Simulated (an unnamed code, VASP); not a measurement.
# Two plane-wave programs on GaH2

The input INCAR:

```
SYSTEM = GaH2
PREC = Accurate
ENCUT = 600
EDIFF = 1E-7
ISMEAR = 0
SIGMA = 0.1
LREAL = .False.
LASPH = .True.
NELM = 80
ALGO = Normal
ISIF = 3
LWAVE = .False.
LCHARG = .False.
GGA = PS
IBRION = 2
NSW = 80
EDIFFG = -0.05
```

KPOINTS

```
regular mesh
0
Gamma
  8 8 8
  0 0 0
```

Contents of POSCAR:

```
GaH2
1.0
    0.0000000000      1.9020439295      1.9020439295
    1.9020439295      0.0000000000      1.9020439295
    1.9020439295      1.9020439295      0.0000000000
Ga H
1 2
Direct
    0.0000000000      0.0000000000      0.0000000000
    0.2500000000      0.2500000000      0.2500000000
    0.7500000000      0.7500000000      0.7500000000
```

Input for the unnamed code:

```yaml
crystal:
  lattice:
    - [0.0, 1.9020439295, 1.9020439295]
    - [1.9020439295, 0.0, 1.9020439295]
    - [1.9020439295, 1.9020439295, 0.0]
  atoms:
    - { symbol: Ga, position: [0.0, 0.0, 0.0] }
    - { symbol: H, position: [0.25, 0.25, 0.25] }
    - { symbol: H, position: [0.75, 0.75, 0.75] }
basis:
  ecutwfc: 420
kpoints:
  mp_grid: { grid: [8, 8, 8] }
hamiltonian:
  xc: pbesol
scf:
  occupations: { method: gaussian, width: 0.1 }
output:
  forces: true
  stress: true
  eigenvalues: true
relax:
  adjacent_minimum: "off"
  f_tol: 0.05
  max_steps: 60
  cell: { stress_tol: 0.5 }
```

Alike in both runs: task relaxation of cell and atoms; functional PBEsol; k mesh 8 × 8 × 8; occupations gaussian, width 0.1 eV; no spin polarisation.

|  | VASP | unnamed code |
| --- | --- | --- |
| version | VASP 6.6.1 | unnamed code |
| potentials or method | VASP PAW PBE potentials, release 64 (Ga_d, H), cutoff 600 eV | scalar-relativistic, plane waves, PAW |
| valence electrons in the cell | 15 | 15 |

|  | VASP | unnamed code | unnamed code less VASP |
| --- | --- | --- | --- |
| gap on the k mesh at the Fermi level, each at its own relaxed structure (eV) | none | none | - |
| relaxed volume (Å³/atom) | 8.70 | 8.91 | +0.205 |
| relaxed cell length with the largest relative difference (Å) | 3.330 | 3.356 | +0.0259 |

VASP's potentials were made for PBE, not for PBEsol. A gap of «none» marks a metal or a gap that the smearing closes.

Noted on VASP's run: the volume moved by over 15 %.

Time and hardware:

- unnamed code: 7.9 s of wall time on 1 thread of an Arm Neoverse V1, started by `dft run input.yaml --threads 1 --pin off --max-ram 2560MiB --backend cpu --events-out ev --progress --plain --runs-dir out`.

Each run was timed once on a shared host, so it is rough. The unnamed code's time covers its whole relaxation, of 10 steps. The unnamed code was a development build. These times show the scale of the cost.
